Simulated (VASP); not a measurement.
# Ga4SbAs3 (P-43m) in VASP: a series of runs

Runs on Ga4SbAs3. Level: PBE. Tasks: relaxation of cell and atoms, single point.

Program: VASP 6.6.1. These are calculated values, not measurements. Logs are shortened: lines on timing, memory, paths and dates and some standing lists are left out, and cuts for length are marked.

## Step 1: The cell of the first run

It takes space group P-43m (No. 215, cubic). Conventional cell: a = 5.878 Å, b = 5.878 Å, c = 5.878 Å, α = 90.00°, β = 90.00°, γ = 90.00°. Ga (site symmetry 3m) has 3 As at 2.52 Å and 1 Sb at 2.63 Å within 3.3 Å. Sb (site symmetry -43m) has 4 Ga at 2.63 Å within 3.5 Å. As (site symmetry -42m) has 4 Ga at 2.52 Å within 3.3 Å.

## Step 2: Relaxation of cell and atoms, PBE

INCAR

```
SYSTEM = Ga4SbAs3
PREC = Accurate ; ENCUT = 600
EDIFF = 1E-6 ; ISMEAR = 0
SIGMA = 0.1 ; LREAL = .False.
LASPH = .True. ; NELM = 80
ALGO = Normal ; ISIF = 3
LWAVE = .False. ; LCHARG = .False.
GGA = PE ; IBRION = 2
NSW = 100 ; EDIFFG = -0.01
```

KPOINTS

```
Automatic mesh
0
Gamma
  6 6 6
  0 0 0
```

POSCAR

```
Ga4SbAs3
1.0
    5.8778051592      0.0000000000      0.0000000000
    0.0000000000      5.8778051592      0.0000000000
    0.0000000000      0.0000000000      5.8778051592
Ga Sb As
4 1 3
Direct
    0.2419685334      0.7580314666      0.7580314666
    0.2419685334      0.2419685334      0.2419685334
    0.7580314666      0.7580314666      0.2419685334
    0.7580314666      0.2419685334      0.7580314666
    0.5000000000      0.5000000000      0.5000000000
    0.0000000000      0.5000000000      0.0000000000
    0.0000000000      0.0000000000      0.5000000000
    0.5000000000      0.0000000000      0.0000000000
```

Potentials or basis: VASP PAW PBE potentials, release 64 (Ga_d, Sb, As).

The run is started by

```
$ cat potpaw_PBE.64/Ga_d/POTCAR potpaw_PBE.64/Sb/POTCAR potpaw_PBE.64/As/POTCAR > POTCAR
$ mpirun -np 1 vasp_std > vasp.out
```

OUTCAR:

```text
SYSTEM = Ga4SbAs3
   PREC = Accurate
   ENCUT = 600
   EDIFF = 1E-6
   ISMEAR = 0
   LREAL = .False.
   LASPH = .True.
   NELM = 80
   ISIF = 3
   GGA = PE
   IBRION = 2
   NSW = 100
   EDIFFG = -0.01

 ion  position               nearest neighbor table
   1  0.242  0.758  0.758-   6 2.52   7 2.52   8 2.52   5 2.63
   2  0.242  0.242  0.242-   6 2.52   7 2.52   8 2.52   5 2.63
   3  0.758  0.758  0.242-   6 2.52   7 2.52   8 2.52   5 2.63
   4  0.758  0.242  0.758-   6 2.52   7 2.52   8 2.52   5 2.63
   5  0.500  0.500  0.500-   1 2.63   2 2.63   3 2.63   4 2.63
   6  0.000  0.500  0.000-   1 2.52   2 2.52   3 2.52   4 2.52
   7  0.000  0.000  0.500-   1 2.52   2 2.52   3 2.52   4 2.52
   8  0.500  0.000  0.000-   1 2.52   2 2.52   3 2.52   4 2.52

  LATTYP: Found a simple cubic cell.
 ALAT       =     5.8778051592

  Lattice vectors:

 A1 = (   5.8778051592,   0.0000000000,   0.0000000000)
 A2 = (   0.0000000000,   5.8778051592,   0.0000000000)
 A3 = (   0.0000000000,   0.0000000000,   5.8778051592)

Analysis of symmetry for initial positions (statically):
=====================================================================
 Subroutine PRICEL returns:
 Original cell was already a primitive cell.

 Routine SETGRP: Setting up the symmetry group for a
 simple cubic supercell.

 Subroutine GETGRP returns: Found 24 space group operations
 (whereof 24 operations were pure point group operations)
 out of a pool of 48 trial point group operations.

The static configuration has the point symmetry T_d .

Analysis of symmetry for dynamics (positions and initial velocities):
=====================================================================
 Subroutine PRICEL returns:
 Original cell was already a primitive cell.

 Routine SETGRP: Setting up the symmetry group for a
 simple cubic supercell.

 Subroutine GETGRP returns: Found 24 space group operations
 (whereof 24 operations were pure point group operations)
 out of a pool of 48 trial point group operations.

The dynamic configuration has the point symmetry T_d .

 Subroutine INISYM returns: Found 24 space group operations
 (whereof 24 operations are pure point group operations),
 and found     1 'primitive' translations

----------------------------------------------------------------------------------------

                                     Primitive cell

  volume of cell :     203.0699

  direct lattice vectors                    reciprocal lattice vectors
     5.877805159  0.000000000  0.000000000     0.170131533  0.000000000  0.000000000
     0.000000000  5.877805159  0.000000000     0.000000000  0.170131533  0.000000000
     0.000000000  0.000000000  5.877805159     0.000000000  0.000000000  0.170131533

  length of vectors
     5.877805159  5.877805159  5.877805159     0.170131533  0.170131533  0.170131533

  position of ions in fractional coordinates (direct lattice)
     0.241968533  0.758031467  0.758031467
     0.241968533  0.241968533  0.241968533
     0.758031467  0.758031467  0.241968533
     0.758031467  0.241968533  0.758031467
     0.500000000  0.500000000  0.500000000
     0.000000000  0.500000000  0.000000000
     0.000000000  0.000000000  0.500000000
     0.500000000  0.000000000  0.000000000

  ion indices of the primitive-cell ions
   primitive index   ion index
                 1           1
                 2           2
                 3           3
                 4           4
                 5           5
                 6           6
                 7           7
                 8           8

----------------------------------------------------------------------------------------

 KPOINTS: Automatic mesh

Automatic generation of k-mesh.
 Grid dimensions read from file:
 generate k-points for:    6    6    6

 Generating k-lattice:

  Cartesian coordinates                     Fractional coordinates (reciprocal lattice)
     0.028355255  0.000000000  0.000000000     0.166666667  0.000000000  0.000000000
     0.000000000  0.028355255  0.000000000     0.000000000  0.166666667  0.000000000
     0.000000000  0.000000000  0.028355255     0.000000000  0.000000000  0.166666667

  Length of vectors
     0.028355255  0.028355255  0.028355255

  Shift w.r.t. Gamma in fractional coordinates (k-lattice)
[... 35 lines left out ...]
   NGX,Y,Z   is equivalent  to a cutoff of  13.58, 13.58, 13.58 a.u.
   NGXF,Y,Z  is equivalent  to a cutoff of  27.15, 27.15, 27.15 a.u.
 SYSTEM =  Ga4SbAs3
   PREC   = accura    normal or accurate (medium, high low for compatibility)
   ISTART =      0    job   : 0-new  1-cont  2-samecut
   ICHARG =      2    charge: 1-file 2-atom 10-const
   ISPIN  =      1    spin polarized calculation?
   LNONCOLLINEAR =      F non collinear calculations
   LSORBIT =      F    spin-orbit coupling
   LASPH  =      T    aspherical Exc in radial PAW
   ENCUT  =  600.0 eV  44.10 Ry    6.64 a.u.  11.74 11.74 11.74*2*pi/ulx,y,z
   NELM   =     80;   NELMIN=  2; NELMDL= -5     # of ELM steps
   EDIFF  = 0.1E-05   stopping-criterion for ELM
   LREAL  =      F    real-space projection
   EDIFFG = -.1E-01   stopping-criterion for IOM
   NSW    =    100    number of steps for IOM
   IBRION =      2    ionic relax: 0-MD 1-quasi-New 2-CG
   NFREE  =      1    steps in history (QN), initial steepest desc. (CG)
   ISIF   =      3    stress and relaxation
   ISYM   =      2    0-nonsym 1-usesym 2-fastsym
   POTIM  = 0.5000    time-step for ionic-motion
   TEBEG  =    0.0;   TEEND  =   0.0 temperature during run
   PSTRESS=    0.0 pullay stress
   NELECT =      72.0000    total number of electrons
   NUPDOWN=      -1.0000    fix difference up-down
   EMIN   =  10.00;   EMAX   =-10.00  energy-range for DOS
   EFERMI =   0.00;   METHOD = LEGACY
   ISMEAR =     0;   SIGMA  =   0.10  broadening in eV -4-tet -1-fermi 0-gaus
   EFERMI_NEDOS =   21; number of points for ismear=-14 and -15
   IALGO  =     38    algorithm
   IMIX   =      4    mixing-type and parameters
     AMIX     =   0.40;   BMIX     =  1.00
     AMIX_MAG =   1.60;   BMIX_MAG =  1.00
  volume/ion in A,a.u.               =      25.38       171.30
  Fermi-wavevector in a.u.,A,eV,Ry     =   1.158699  2.189623 18.266943  1.342582
  Thomas-Fermi vector in A             =   2.295298
   LORBIT       =      0    0 simple, 1 ext, 2 COOP (PROOUT), +10 PAW based schemes
   GGA     = PE    functional components
   LHFCALC =     F    Hartree Fock is set to
   AEXX    =    0.0000 exact exchange contribution
   IVDW    =     0    specifies the selected vdW correction
   LEPSILON=     F    determine dielectric tensor
   LRPA    =     F    only Hartree local field effects (RPA)
 conjugate gradient relaxation of ions
 non-spin polarized calculation
 Gauss-broadening in eV      SIGMA  =   0.10
  energy-cutoff  :      600.00
  volume of cell :      203.07
 maximum number of plane-waves:      6816
 NGX is ok and might be reduce to    48

--------------------------------------- Ionic step        1  -------------------------------------------

 number of electron      71.9999993 magnetization

 Free energy of the ion-electron system (eV)
  ---------------------------------------------------
  ext. energy  EPLUGINS =         0.00000000
  ---------------------------------------------------
  free energy    TOTEN  =       -32.00400736 eV

  energy without entropy =      -32.00306568  energy(sigma->0) =      -32.00353652

------------------------ aborting loop because EDIFF is reached ----------------------------------------

  FORCE on cell =-STRESS in cart. coord.  units (eV):
  Direction    XX          YY          ZZ          XY          YZ          ZX
  --------------------------------------------------------------------------------------
  -------------------------------------------------------------------------------------
  Total       -0.2052270     -0.2052270     -0.2052270     -0.0000000     -0.0000000     -0.0000000
  in kB       -1.6191967     -1.6191967     -1.6191967     -0.0000000     -0.0000000     -0.0000000
  external PRESSURE =      -1.6191967 kB  Pullay stress =       0.0000000 kB

 VOLUME and BASIS-vectors are now :
 -----------------------------------------------------------------------------
  energy-cutoff  :      600.00
  volume of cell :      203.07
      direct lattice vectors                 reciprocal lattice vectors
     5.877805159  0.000000000  0.000000000     0.170131533  0.000000000  0.000000000
     0.000000000  5.877805159  0.000000000     0.000000000  0.170131533  0.000000000
     0.000000000  0.000000000  5.877805159     0.000000000  0.000000000  0.170131533

 POSITION                                       TOTAL-FORCE (eV/Angst)
 -----------------------------------------------------------------------------------
      1.42224      4.45556      4.45556        -0.008045      0.008045      0.008045
      1.42224      1.42224      1.42224        -0.008045     -0.008045     -0.008045
      4.45556      4.45556      1.42224         0.008045      0.008045     -0.008045
      4.45556      1.42224      4.45556         0.008045     -0.008045      0.008045
      2.93890      2.93890      2.93890        -0.000000      0.000000      0.000000
      0.00000      2.93890      0.00000        -0.000000     -0.000000      0.000000
      0.00000      0.00000      2.93890        -0.000000     -0.000000      0.000000
      2.93890      0.00000      0.00000        -0.000000      0.000000      0.000000
 -----------------------------------------------------------------------------------
    total drift:                               -0.000000     -0.000000     -0.000000

  FREE ENERGIE OF THE ION-ELECTRON SYSTEM (eV)
  ---------------------------------------------------
  free  energy   TOTEN  =       -32.0040073609 eV

  energy  without entropy=      -32.0030656834  energy(sigma->0) =      -32.00353652

--------------------------------------- Ionic step        2  -------------------------------------------

 number of electron      71.9999992 magnetization

 Free energy of the ion-electron system (eV)
  ---------------------------------------------------
  ext. energy  EPLUGINS =         0.00000000
  ---------------------------------------------------
  free energy    TOTEN  =       -32.00434115 eV

  energy without entropy =      -32.00340188  energy(sigma->0) =      -32.00387152

 E-fermi :   3.8277     XC(G=0):  -9.2342

 val. band max:        3.7858601826   @ k =   0.0000   0.0000   0.0000
 cond. band min:       4.2246230026   @ k =   0.5000   0.5000   0.5000
 fundamental gap:      0.4387628199
 Fermi energy:         3.8276674780

 k-point     1 :       0.0000    0.0000    0.0000
  band No.  band energies     occupation
      1     -11.1243      2.00000
      2     -11.1243      2.00000
      3     -11.1124      2.00000
      4     -11.0455      2.00000
      5     -11.0455      2.00000
      6     -11.0455      2.00000
[... 909 lines left out ...]
     42       8.0484      0.00000
     43       8.0677      0.00000

------------------------ aborting loop because EDIFF is reached ----------------------------------------

  FORCE on cell =-STRESS in cart. coord.  units (eV):
  Direction    XX          YY          ZZ          XY          YZ          ZX
  --------------------------------------------------------------------------------------
  -------------------------------------------------------------------------------------
  Total        0.0099120      0.0099120      0.0099120     -0.0000000      0.0000000      0.0000000
  in kB        0.0784946      0.0784946      0.0784946     -0.0000000      0.0000000      0.0000000
  external PRESSURE =       0.0784946 kB  Pullay stress =       0.0000000 kB

 VOLUME and BASIS-vectors are now :
 -----------------------------------------------------------------------------
  energy-cutoff  :      600.00
  volume of cell :      202.32
      direct lattice vectors                 reciprocal lattice vectors
     5.870530863 -0.000000000 -0.000000000     0.170342346  0.000000000 -0.000000000
    -0.000000000  5.870530863  0.000000000     0.000000000  0.170342346  0.000000000
     0.000000000 -0.000000000  5.870530863     0.000000000 -0.000000000  0.170342346

 POSITION                                       TOTAL-FORCE (eV/Angst)
 -----------------------------------------------------------------------------------
      1.42010      4.45043      4.45043        -0.004922      0.004922      0.004922
      1.42010      1.42010      1.42010        -0.004922     -0.004922     -0.004922
      4.45043      4.45043      1.42010         0.004922      0.004922     -0.004922
      4.45043      1.42010      4.45043         0.004922     -0.004922      0.004922
      2.93527      2.93527      2.93527        -0.000000     -0.000000     -0.000000
      5.87053      2.93527     -0.00000        -0.000000     -0.000000      0.000000
      5.87053      5.87053      2.93527        -0.000000     -0.000000      0.000000
      2.93527     -0.00000     -0.00000        -0.000000     -0.000000     -0.000000
 -----------------------------------------------------------------------------------
    total drift:                               -0.000000     -0.000000      0.000000

  FREE ENERGIE OF THE ION-ELECTRON SYSTEM (eV)
  ---------------------------------------------------
  free  energy   TOTEN  =       -32.0043411550 eV

  energy  without entropy=      -32.0034018811  energy(sigma->0) =      -32.00387152

 reached required accuracy - stopping structural energy minimisation
```

Wall time 4.2 min (1 thread of Intel Xeon 6975P-C (Granite Rapids), shared host); peak memory 0.45 GiB.

Results:

- Free energy: -32.0043 eV
- Relaxed volume: 25.29 Å³/atom
- Relaxed cell: a = 5.871 Å, b = 5.871 Å, c = 5.871 Å, α = 90.00°, β = 90.00°, γ = 90.00°
- Space group after relaxing (to 0.1 Å): P-43m (No. 215)
- Energy gained by relaxing: 0.0 meV/atom
- Ionic steps: 2
- Pressure after relaxing: 0.0 GPa
- Largest force after relaxing: 0.009 eV/Å
- Band gap on the k mesh: zero (filled and empty bands touch)

Forces in eV/Å, atoms in the order of the input:
```
Ga  -0.005  0.005  0.005
Ga  -0.005 -0.005 -0.005
Ga   0.005  0.005 -0.005
Ga   0.005 -0.005  0.005
Sb   0.000  0.000  0.000
As   0.000  0.000  0.000
As   0.000  0.000  0.000
As   0.000  0.000  0.000
```

The path:
```csv
step,energy change (eV),largest force (eV/Å),pressure (GPa),volume (Å³)
1,0.0000,0.0139,-0.16,203.07
2,-0.0003,0.0085,0.01,202.32
```

Final structure:
```
Ga Sb As
1.0
     5.87053    0.00000    0.00000
     0.00000    5.87053    0.00000
     0.00000    0.00000    5.87053
Ga Sb As
4 1 3
Direct
  0.24190 0.75810 0.75810
  0.24190 0.24190 0.24190
  0.75810 0.75810 0.24190
  0.75810 0.24190 0.75810
  0.50000 0.50000 0.50000
  0.00000 0.50000 0.00000
  0.00000 0.00000 0.50000
  0.50000 0.00000 0.00000
```

Levels at points of the mesh, in eV from the Fermi level:
```
           k point  band 34  band 35  band 36  band 37  band 38  band 39
(0.00, 0.00, 0.00)    -0.24    -0.04    -0.04    -0.04     1.38     1.38
(0.50, 0.00, 0.00)    -1.84    -1.42    -1.42     1.61     1.79     2.63
(0.50, 0.50, 0.00)    -1.33    -0.99    -0.99     2.08     2.08     2.42
(0.50, 0.50, 0.50)    -0.79    -0.79    -0.79     0.40     0.40     0.40
```

Caveat: semilocal functionals underestimate gaps, and a narrow one can read as zero; spin-orbit coupling is left out, which moves the levels of the heavy elements.

## Step 3: Single point, PBE

This run uses another cell than the first one, of 21.99 Å³/atom.

INCAR

```
SYSTEM = Ga4SbAs3
PREC = Accurate
ENCUT = 520
EDIFF = 1E-7
ISMEAR = 0
SIGMA = 0.1
LREAL = .False.
LASPH = .True.
NELM = 80
ALGO = Normal
ISIF = 2
LWAVE = .False.
LCHARG = .False.
GGA = PE
NBANDS = 46
```

KPOINTS

```
regular mesh
0
Gamma
  4 4 4
  0 0 0
```

POSCAR

```
Ga4SbAs3
1.0
    5.6030496300      0.0000000000      0.0000000000
    0.0000000000      5.6030496300      0.0000000000
    0.0000000000      0.0000000000      5.6030496300
Ga Sb As
4 1 3
Direct
    0.2500000000      0.7500000000      0.7500000000
    0.2500000000      0.2500000000      0.2500000000
    0.7500000000      0.7500000000      0.2500000000
    0.7500000000      0.2500000000      0.7500000000
    0.5000000000      0.5000000000      0.5000000000
    0.0000000000      0.5000000000      0.0000000000
    0.0000000000      0.0000000000      0.5000000000
    0.5000000000      0.0000000000      0.0000000000
```

Potentials or basis: VASP PAW PBE potentials, release 64 (Ga_d, Sb, As).

The run is started by

```
$ cat potpaw_PBE.64/Ga_d/POTCAR potpaw_PBE.64/Sb/POTCAR potpaw_PBE.64/As/POTCAR > POTCAR
$ mpirun -np 1 vasp_std > vasp.out
```

It took 51 s on 1 thread of Intel Xeon 6975P-C (Granite Rapids), shared host; peak memory 0.29 GiB.

Results (log left out):

```yaml
Free_energy: -30.9239 eV
Pressure: 11.5 GPa
Band_gap_on_the_k_mesh: 0.81 eV (least direct gap 0.87 eV)
```

Levels at points of the mesh, in eV from the valence-band top:
| k point | band 34 | band 35 | band 36 | band 37 | band 38 | band 39 |
| --- | --- | --- | --- | --- | --- | --- |
| (0.00, 0.00, 0.00) | 0.00 | 0.00 | 0.00 | 0.87 | 1.03 | 1.03 |
| (0.50, 0.00, 0.00) | -1.96 | -1.86 | -1.86 | 1.62 | 1.72 | 3.27 |
| (0.50, 0.50, 0.00) | -1.44 | -1.29 | -1.29 | 2.56 | 2.56 | 2.60 |
| (0.50, 0.50, 0.50) | -1.12 | -1.12 | -1.12 | 0.81 | 0.81 | 0.81 |

Caveat: the cell stands under pressure; spin-orbit coupling is left out, which moves the levels of the heavy elements. A k mesh can miss the band edges.

(Continued in part 2 of 2.)

The gap in the log of VASP goes by the Fermi energy; the results here count the filled bands.